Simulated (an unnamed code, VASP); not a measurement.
## One calculation of ZnSe, two programs

```
Zn Se
1.0
     0.00000    2.58435    2.58435
     2.58435    0.00000    2.58435
     2.58435    2.58435    0.00000
Zn Se
1 1
Direct
  0.00000 0.00000 0.00000
  0.25000 0.25000 0.25000
```

Change from the starting cell: volume scaled by 0.8, LAPW.

Alike in both runs: task single point; functional LDA; k mesh 11 × 11 × 11; occupations fermi-dirac, width 0.08 eV; no spin polarisation.

|  | VASP | unnamed code |
| --- | --- | --- |
| version | VASP 6.6.1 | unnamed code |
| potentials or method | VASP PAW LDA potentials, release 64 (Zn, Se), cutoff 500 eV | all-electron LAPW, scalar-relativistic |

|  | VASP | unnamed code | unnamed code less VASP |
| --- | --- | --- | --- |
| pressure (GPa) | 27.4 | 26.5 | -0.81 |

LDA's correlation is that of Perdew and Zunger in VASP and of Perdew and Wang (1992) in the unnamed code. The unnamed code ran all-electron here, and VASP with PAW potentials.

How long it took:

- unnamed code: 32 s of wall time on 1 thread of an Arm Neoverse V2, started by `dft run input.yaml --threads 1 --pin off --max-ram 2048MiB --backend cpu --events-out ev --progress --plain --runs-dir out`.

Each run was timed once on a shared host, so it is rough. A run may also have computed things that aren't shown. The unnamed code was a development build.
